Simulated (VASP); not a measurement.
# MgO (I4/mmm) in VASP: settings compared

MgO is run at these levels: r2SCAN, HSE06; tasks: single point.

Everything below comes from runs of VASP 6.6.1. Logs are shortened: lines on timing, memory, paths and dates and some standing lists are left out, and cuts for length are marked.

### 1 The cell of the first run

It takes space group I4/mmm (No. 139, tetragonal). The conventional cell has a = 3.003 Å, b = 3.003 Å, c = 4.180 Å, α = 90.00°, β = 90.00°, γ = 90.00°. Mg (site symmetry 4/mmm) has 6 O at 2.09 to 2.12 Å within 2.8 Å. O (site symmetry 4/mmm) has 6 Mg at 2.09 to 2.12 Å within 2.8 Å.

### 2 Single point, r2SCAN (epitaxial xy strain +1.0%)

File POSCAR:

```
MgO
1.0
    0.0000000000      2.1231890896      2.0897899895
    2.1231890896      0.0000000000      2.0897899895
    2.1231890896      2.1231890896      0.0000000000
Mg O
1 1
Direct
    0.0000000000      0.0000000000      0.0000000000
    0.5000000000      0.5000000000      0.5000000000
```

File INCAR.step1:

```
SYSTEM = MgO
ALGO = Normal
EDIFF = 1E-5
ENCUT = 920
GGA = PE
GGA_COMPAT = .FALSE.
ISMEAR = 0
LASPH = .TRUE.
LCHARG = .FALSE.
LREAL = .FALSE.
LWAVE = .TRUE.
NBANDS = 15
NELM = 120
PREC = Accurate
SIGMA = 0.01
```

File INCAR.step2:

```
SYSTEM = MgO
ALGO = Normal
EDIFF = 1E-6
ENCUT = 920
GGA_COMPAT = .FALSE.
ISIF = 2
ISMEAR = 0
ISTART = 1
LASPH = .TRUE.
LCHARG = .FALSE.
LMIXTAU = .TRUE.
LREAL = .FALSE.
LWAVE = .FALSE.
METAGGA = R2SCAN
NBANDS = 15
NELM = 120
PREC = Accurate
SIGMA = 0.01
```

File KPOINTS:

```
k-points
0
G
  10 10 10
  0 0 0
```

Potentials or basis: VASP PAW PBE potentials, release 64 (Mg_sv, O).

Command:

```
$ cat potpaw_PBE.64/Mg_sv/POTCAR potpaw_PBE.64/O/POTCAR > POTCAR
$ cp INCAR.step1 INCAR
$ mpirun -np 1 vasp_std > vasp.out
$ cp INCAR.step2 INCAR
$ mpirun -np 1 vasp_std > vasp.out
```

OUTCAR:

```text
SYSTEM = MgO
   EDIFF = 1E-6
   ENCUT = 920
   ISIF = 2
   ISMEAR = 0
   ISTART = 1
   LASPH = .TRUE.
   LREAL = .FALSE.
   METAGGA = R2SCAN
   NELM = 120
   PREC = Accurate

 ion  position               nearest neighbor table
   1  0.000  0.000  0.000-   2 2.09   2 2.09   2 2.12   2 2.12   2 2.12   2 2.12
   2  0.500  0.500  0.500-   1 2.09   1 2.09   1 2.12   1 2.12   1 2.12   1 2.12

  LATTYP: Found a body centered tetragonal cell.
 ALAT       =     3.0026428060
 C/A-ratio  =     1.3919670933

  Lattice vectors:

 A1 = (   0.0000000000,  -2.1231890896,  -2.0897899895)
 A2 = (   0.0000000000,   2.1231890896,  -2.0897899895)
 A3 = (   2.1231890896,   0.0000000000,   2.0897899895)

Analysis of symmetry for initial positions (statically):
=====================================================================
 Subroutine PRICEL returns:
 Original cell was already a primitive cell.

 Routine SETGRP: Setting up the symmetry group for a
 body centered tetragonal supercell.

 Subroutine GETGRP returns: Found 16 space group operations
 (whereof 16 operations were pure point group operations)
 out of a pool of 16 trial point group operations.

The static configuration has the point symmetry D_4h.

Analysis of symmetry for dynamics (positions and initial velocities):
=====================================================================
 Subroutine PRICEL returns:
 Original cell was already a primitive cell.

 Routine SETGRP: Setting up the symmetry group for a
 body centered tetragonal supercell.

 Subroutine GETGRP returns: Found 16 space group operations
 (whereof 16 operations were pure point group operations)
 out of a pool of 16 trial point group operations.

The dynamic configuration has the point symmetry D_4h.

 Subroutine INISYM returns: Found 16 space group operations
 (whereof 16 operations are pure point group operations),
 and found     1 'primitive' translations

----------------------------------------------------------------------------------------

                                     Primitive cell

  volume of cell :      18.8413

  direct lattice vectors                    reciprocal lattice vectors
     0.000000000  2.123189090  2.089789989    -0.235494805  0.235494805  0.239258491
     2.123189090  0.000000000  2.089789989     0.235494805 -0.235494805  0.239258491
     2.123189090  2.123189090  0.000000000     0.235494805  0.235494805 -0.239258491

  length of vectors
     2.979119687  2.979119687  3.002642806     0.410073447  0.410073447  0.410073447

  position of ions in fractional coordinates (direct lattice)
     0.000000000  0.000000000  0.000000000
     0.500000000  0.500000000  0.500000000

  ion indices of the primitive-cell ions
   primitive index   ion index
                 1           1
                 2           2

----------------------------------------------------------------------------------------

 KPOINTS: k-points

Automatic generation of k-mesh.
 Grid dimensions read from file:
 generate k-points for:   10   10   10

 Generating k-lattice:

  Cartesian coordinates                     Fractional coordinates (reciprocal lattice)
    -0.023549480  0.023549480  0.023925849     0.100000000  0.000000000  0.000000000
     0.023549480 -0.023549480  0.023925849     0.000000000  0.100000000  0.000000000
     0.023549480  0.023549480 -0.023925849     0.000000000  0.000000000  0.100000000

  Length of vectors
     0.041007345  0.041007345  0.041007345

  Shift w.r.t. Gamma in fractional coordinates (k-lattice)
     0.000000000  0.000000000  0.000000000

 Subroutine IBZKPT returns following result:
 ===========================================

 Found    102 irreducible k-points:

 Following reciprocal coordinates:
            Coordinates               Weight
  0.000000  0.000000  0.000000      1.000000
  0.100000  0.000000  0.000000      8.000000
  0.200000  0.000000  0.000000      8.000000
  0.300000  0.000000  0.000000      8.000000
  0.400000  0.000000  0.000000      8.000000
  0.500000  0.000000  0.000000      4.000000
[... 16 lines left out ...]
  0.300000  0.300000  0.000000      2.000000
  0.400000  0.300000  0.000000      8.000000
 [... further k-points ...]
   k-points           NKPTS =    102   k-points in BZ     NKDIM =    102   number of bands    NBANDS=     15
   number of dos      NEDOS =    301   number of ions     NIONS =      2
   total plane-waves  NPLWV =  27000
   dimension x,y,z NGX =    30 NGY =   30 NGZ =   30
   dimension x,y,z NGXF=    60 NGYF=   60 NGZF=   60
   ions per type =               1   1
   NGX,Y,Z   is equivalent  to a cutoff of  16.74, 16.74, 16.61 a.u.
   NGXF,Y,Z  is equivalent  to a cutoff of  33.48, 33.48, 33.22 a.u.
 SYSTEM =  MgO
   PREC   = accura    normal or accurate (medium, high low for compatibility)
   ISTART =      1    job   : 0-new  1-cont  2-samecut
   ICHARG =      0    charge: 1-file 2-atom 10-const
   ISPIN  =      1    spin polarized calculation?
   LNONCOLLINEAR =      F non collinear calculations
   LSORBIT =      F    spin-orbit coupling
   LASPH  =      T    aspherical Exc in radial PAW
   ENCUT  =  920.0 eV  67.62 Ry    8.22 a.u.   7.37  7.37  7.43*2*pi/ulx,y,z
   NELM   =    120;   NELMIN=  2; NELMDL=  0     # of ELM steps
   EDIFF  = 0.1E-05   stopping-criterion for ELM
   LREAL  =      F    real-space projection
   EDIFFG = 0.1E-04   stopping-criterion for IOM
   NSW    =      0    number of steps for IOM
   IBRION =     -1    ionic relax: 0-MD 1-quasi-New 2-CG
   NFREE  =      0    steps in history (QN), initial steepest desc. (CG)
   ISIF   =      2    stress and relaxation
   ISYM   =      2    0-nonsym 1-usesym 2-fastsym
   POTIM  = 0.5000    time-step for ionic-motion
   TEBEG  =    0.0;   TEEND  =   0.0 temperature during run
   PSTRESS=    0.0 pullay stress
   NELECT =      16.0000    total number of electrons
   NUPDOWN=      -1.0000    fix difference up-down
   EMIN   =  10.00;   EMAX   =-10.00  energy-range for DOS
   EFERMI =   0.00;   METHOD = LEGACY
   ISMEAR =     0;   SIGMA  =   0.01  broadening in eV -4-tet -1-fermi 0-gaus
   EFERMI_NEDOS =   21; number of points for ismear=-14 and -15
   IALGO  =     38    algorithm
   IMIX   =      4    mixing-type and parameters
     AMIX     =   0.40;   BMIX     =  1.00
     AMIX_MAG =   1.60;   BMIX_MAG =  1.00
  volume/ion in A,a.u.               =       9.42        63.57
  Fermi-wavevector in a.u.,A,eV,Ry     =   1.550285  2.929614 32.700011  2.403383
  Thomas-Fermi vector in A             =   2.654970
   LORBIT       =      0    0 simple, 1 ext, 2 COOP (PROOUT), +10 PAW based schemes
   METAGGA = R2SCAN    functional components
   LHFCALC =     F    Hartree Fock is set to
   AEXX    =    0.0000 exact exchange contribution
   IVDW    =     0    specifies the selected vdW correction
   LEPSILON=     F    determine dielectric tensor
   LRPA    =     F    only Hartree local field effects (RPA)
 non-spin polarized calculation
 Gauss-broadening in eV      SIGMA  =   0.01
  energy-cutoff  :      920.00
  volume of cell :       18.84
 maximum number of plane-waves:      1235
 NGX is ok and might be reduce to    30

 number of electron      15.9999997 magnetization

 Free energy of the ion-electron system (eV)
  ---------------------------------------------------
  ext. energy  EPLUGINS =         0.00000000
  ---------------------------------------------------
  free energy    TOTEN  =       -16.15200728 eV

  energy without entropy =      -16.15200728  energy(sigma->0) =      -16.15200728

 E-fermi :   2.6014     XC(G=0): -11.9939

 val. band max:        2.4575522232   @ k =   0.0000   0.0000   0.0000
 cond. band min:       8.0041499842   @ k =   0.0000   0.0000   0.0000
 fundamental gap:      5.5465977610
 Fermi energy:         2.6013993514

 k-point     1 :       0.0000    0.0000    0.0000
  band No.  band energies     occupation
      1     -72.5559      2.00000
      2     -37.6466      2.00000
      3     -37.6466      2.00000
      4     -37.6357      2.00000
      5     -15.6991      2.00000
      6       2.4217      2.00000
      7       2.4576      2.00000
      8       2.4576      2.00000
      9       8.0041      0.00000
     10      19.2047      0.00000
     11      19.2047      0.00000
     12      19.3727      0.00000
     13      23.3420      0.00000
     14      24.8972      0.00000
     15      25.4360      0.00000

 k-point     2 :       0.1000    0.0000    0.0000
  band No.  band energies     occupation
      1     -72.5551      2.00000
      2     -37.6528      2.00000
      3     -37.6475      2.00000
      4     -37.6381      2.00000
      5     -15.5940      2.00000
      6       1.8220      2.00000
      7       2.3688      2.00000
      8       2.3859      2.00000
      9       8.6171      0.00000
     10      18.0130      0.00000
     11      19.4510      0.00000
     12      19.5717      0.00000
     13      24.2275      0.00000
     14      24.6922      0.00000
     15      25.0431      0.00000

 k-point     3 :       0.2000    0.0000    0.0000
  band No.  band energies     occupation
      1     -72.5530      2.00000
      2     -37.6723      2.00000
      3     -37.6497      2.00000
      4     -37.6411      2.00000
      5     -15.3066      2.00000
      6       0.5200      2.00000
      7       2.2021      2.00000
      8       2.2042      2.00000
      9       9.8292      0.00000
     10      16.4988      0.00000
     11      19.9355      0.00000
     12      20.1168      0.00000
     13      23.5988      0.00000
     14      23.9378      0.00000
     15      26.1599      0.00000
[... 343 lines left out ...]
 k-point    23 :       0.3000    0.3000    0.0000
  band No.  band energies     occupation
      1     -72.5488      2.00000
      2     -37.6834      2.00000
      3     -37.6651      2.00000
      4     -37.6651      2.00000
      5     -14.7186      2.00000
      6      -0.6618      2.00000
      7       1.4771      2.00000
      8       1.4771      2.00000
      9      12.2293      0.00000
     10      13.7361      0.00000
     11      18.2435      0.00000
     12      21.4973      0.00000
     13      21.4973      0.00000
     14      27.7181      0.00000
     15      31.5608      0.00000

 k-point    24 :       0.4000    0.3000    0.0000
  band No.  band energies     occupation
      1     -72.5472      2.00000
      2     -37.6946      2.00000
      3     -37.6689      2.00000
      4     -37.6682      2.00000
      5     -14.4866      2.00000
      6      -1.0789      2.00000
      7       1.1239      2.00000
      8       1.3224      2.00000
      9      12.9697      0.00000
     10      13.4905      0.00000
     11      17.3570      0.00000
     12      21.7610      0.00000
     13      22.0044      0.00000
     14      28.5533      0.00000
     15      31.0066      0.00000

 [... further k-points ...]

------------------------ aborting loop because EDIFF is reached ----------------------------------------

  FORCE on cell =-STRESS in cart. coord.  units (eV):
  Direction    XX          YY          ZZ          XY          YZ          ZX
  --------------------------------------------------------------------------------------
  -------------------------------------------------------------------------------------
  Total       -0.3251354     -0.3251354      0.0701453      0.0000000     -0.0000000     -0.0000000
  in kB      -27.6480733    -27.6480733      5.9648416      0.0000000     -0.0000000     -0.0000000
  external PRESSURE =     -16.4437683 kB  Pullay stress =       0.0000000 kB

 VOLUME and BASIS-vectors are now :
 -----------------------------------------------------------------------------
  energy-cutoff  :      920.00
  volume of cell :       18.84
      direct lattice vectors                 reciprocal lattice vectors
     0.000000000  2.123189090  2.089789989    -0.235494805  0.235494805  0.239258491
     2.123189090  0.000000000  2.089789989     0.235494805 -0.235494805  0.239258491
     2.123189090  2.123189090  0.000000000     0.235494805  0.235494805 -0.239258491

 POSITION                                       TOTAL-FORCE (eV/Angst)
 -----------------------------------------------------------------------------------
      0.00000      0.00000      0.00000         0.000000      0.000000      0.000000
      2.12319      2.12319      2.08979        -0.000000     -0.000000     -0.000000
 -----------------------------------------------------------------------------------
    total drift:                                0.000000      0.000000      0.000000

  FREE ENERGIE OF THE ION-ELECTRON SYSTEM (eV)
  ---------------------------------------------------
  free  energy   TOTEN  =       -16.1520072815 eV

  energy  without entropy=      -16.1520072815  energy(sigma->0) =      -16.15200728
```

Wall time 4.8 min (1 thread of Intel Xeon 6975P-C (Granite Rapids), shared host); peak memory 0.21 GiB.

Results:

* Free energy: -16.1520 eV
* Pressure: -1.6 GPa
* Band gap on the k mesh: 5.55 eV

Caveat: the cell differs from its parent crystal (epitaxial xy strain +1.0%); the PAW data sets were made with another functional, which shifts forces and pressure a little.

### 3 Single point, HSE06 (epitaxial xy strain +1.0%)

POSCAR is that of step 2.

File INCAR.step1:

```
PREC = Accurate
ENCUT = 520
EDIFF = 1E-5
ISMEAR = 0
SIGMA = 0.01
LREAL = F
LASPH = T
NELM = 80
ALGO = Normal
ISIF = 2
LWAVE = T
LCHARG = F
GGA = PE
NBANDS = 11
```

File INCAR.step2:

```
PREC = Accurate
ENCUT = 520
EDIFF = 1E-6
ISMEAR = 0
SIGMA = 0.01
LREAL = F
LASPH = T
NELM = 80
ALGO = Normal
ISIF = 2
LWAVE = F
LCHARG = F
GGA = PE
LHFCALC = T
HFSCREEN = 0.2079
PRECFOCK = Normal
ISTART = 1
NBANDS = 11
```

File KPOINTS:

```
regular mesh
0
Gamma
  8 8 8
```

Potentials or basis: VASP PAW PBE potentials, release 64 (Mg, O).

Command:

```
$ cat potpaw_PBE.64/Mg/POTCAR potpaw_PBE.64/O/POTCAR > POTCAR
$ cp INCAR.step1 INCAR
$ mpirun -np 1 vasp_std > vasp.out
$ cp INCAR.step2 INCAR
$ mpirun -np 1 vasp_std > vasp.out
```

Wall time 52 min (1 thread of AMD EPYC 7R13 (Zen 3), shared host); peak memory 0.24 GiB.

Results (log left out):

| Item | Value |
| --- | --- |
| Free energy | -14.2057 eV |
| Pressure | -2.8 GPa |
| Band gap on the k mesh | 6.33 eV |

Stress tensor (GPa, compression positive):
```
-3.89  0.00  0.00
 0.00 -3.89  0.00
 0.00  0.00 -0.75
```

Levels at points of the mesh, in eV from the valence-band top:
```
           k point  band 1  band 2  band 3  band 4  band 5  band 6  band 7  band 8
(0.00, 0.00, 0.00)  -18.80   -0.05    0.00    0.00    6.33   17.63   17.63   17.79
(0.50, 0.00, 0.00)  -17.47   -4.91   -0.73   -0.70    9.59   14.74   18.03   18.40
(0.50, 0.50, 0.00)  -17.17   -4.33   -1.52   -1.52   10.71   11.72   15.38   21.09
(0.50, 0.00, 0.50)  -17.22   -4.38   -1.51   -1.39   10.88   11.74   15.17   21.11
```

Caveat: the cell differs from its parent crystal (epitaxial xy strain +1.0%); the PAW data sets were made with another functional, which shifts forces and pressure a little.
